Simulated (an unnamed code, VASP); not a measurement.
**Be in VASP and in the unnamed code**

```
Be
1.0
     0.00000    1.83348    1.83348
     1.83348    0.00000    1.83348
     1.83348    1.83348    0.00000
Be
1
Direct
  0.00000 0.00000 0.00000
```

Alike in both runs: task relaxation of cell and atoms; functional PBEsol; k mesh 10 × 10 × 10; occupations gaussian, width 0.1 eV; no spin polarisation.

|  | VASP | unnamed code |
| --- | --- | --- |
| version | VASP 6.6.1 | unnamed code |
| potentials or method | VASP PAW PBE potentials, release 64 (Be), cutoff 600 eV | scalar-relativistic, plane waves, PAW |
| valence electrons in the cell | 2 | 2 |

VASP gave:

| Property | Result |
| --- | --- |
| gap on the k mesh at the Fermi level, each at its own relaxed structure (eV) | 0.44 |
| relaxed volume (Å³/atom) | 7.74 |
| relaxed length of the cell vector where the two differ most in proportion (Å) | 2.221 |

**Question.** Which values does the unnamed code return?

**Answer.** gap on the k mesh at the Fermi level, each at its own relaxed structure (eV): 0.41; relaxed volume (Å³/atom): 7.79; relaxed length of the cell vector where the two differ most in proportion (Å): 2.225.

VASP's potentials were made for PBE, not for PBEsol.

Noted on VASP's run: the volume moved by over 15 %.

Cost of the runs:

- unnamed code: 2.6 s of wall time on 1 thread of an Arm Neoverse V1, started by `dft run input.yaml --threads 1 --pin off --max-ram 2560MiB --backend cpu --events-out ev --progress --plain --runs-dir out`.

Each time is that of a single run on a host shared with other jobs, which can slow it. The unnamed code's time covers its whole relaxation, of 6 steps. The unnamed code was a development build. These times show the scale of the cost.
